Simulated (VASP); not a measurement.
Set up this calculation in VASP 6.6.1, as the native input.

* Task: single point
* Functional: r2SCAN
* Potentials or basis: VASP PAW PBE potentials, release 64 (Ti_sv, O)
* Cutoff: 520 eV
* k mesh: 6 × 6 × 6
* Occupations: gaussian, width 0.05 eV
* Spin: no spin polarisation
* Dipole correction: no
* Further INCAR settings: ALGO = Normal; EDIFF = 1e-06; NBANDS = 33

The system is TiO2.

```xyz
6
Lattice="2.6712 -2.6713 -0.0196 2.6712 2.6713 -0.0196 -2.6353 0.0000 4.6677" Properties=species:S:1:pos:R:3 pbc="T T T"
Ti    2.0123    2.0036    1.1474
Ti    0.6947   -2.0036    3.4812
O    -0.6440   -0.6679    3.0938
O     3.3510    0.6679    1.5348
O     2.0333   -0.6679    3.8686
O     0.6736    0.6679    0.7599
```

This cell differs from its parent crystal: strain -0.0300 x Voigt [0, 0, 1, 0, 0, 0].

The input as run:

POSCAR

```
TiO2
1.0
    2.6711600402     -2.6712510909     -0.0195633664
    2.6711600402      2.6712510909     -0.0195633664
   -2.6353413730      0.0000000000      4.6676859570
Ti O
2 4
Direct
    0.1249747467      0.8750252533      0.2500000000
    0.8750252533      0.1249747467      0.7500000000
    0.3322819419      0.0822483592      0.6645446501
    0.6677180581      0.9177516408      0.3354553499
    0.9177516408      0.6677180581      0.8354553499
    0.0822483592      0.3322819419      0.1645446501
```

INCAR.step1

```
SYSTEM = TiO2
PREC = Accurate
ENCUT = 520
ISMEAR = 0
SIGMA = 0.05
LREAL = .False.
LASPH = .True.
NELM = 60
NBANDS = 33
GGA = PE
ALGO = Normal
EDIFF = 1E-4
LWAVE = .True.
LCHARG = .False.
```

INCAR.step2

```
SYSTEM = TiO2
PREC = Accurate
ENCUT = 520
EDIFF = 1E-6
ISMEAR = 0
SIGMA = 0.05
LREAL = .False.
LASPH = .True.
NELM = 60
ALGO = Normal
ISIF = 2
LWAVE = .False.
LCHARG = .False.
METAGGA = R2SCAN
LMIXTAU = .True.
NBANDS = 33
ISTART = 1
```

KPOINTS

```
regular mesh
0
Gamma
  6 6 6
  0 0 0
```

Potentials or basis: VASP PAW PBE potentials, release 64 (Ti_sv, O).

Command:

```sh
$ cat potpaw_PBE.64/Ti_sv/POTCAR potpaw_PBE.64/O/POTCAR > POTCAR
$ cp INCAR.step1 INCAR
$ mpirun -np 1 vasp_std > vasp.out
$ cp INCAR.step2 INCAR
$ mpirun -np 1 vasp_std > vasp.out
```

It gave:

* Pressure: 9.4 GPa
* Largest force: 0.713 eV/Å
* Band gap on the k mesh: 2.65 eV (least direct gap 2.95 eV)

Caveat: the cell differs from its parent crystal (strain -0.0300 x Voigt [0, 0, 1, 0, 0, 0]); the stress differs along the axes, from 6 to 16 GPa; the PAW data sets were made with another functional, which shifts forces and pressure a little.

Run time: 14 min on 1 thread of Intel Xeon 8259CL, with other jobs on the host, peak memory 0.26 GiB.
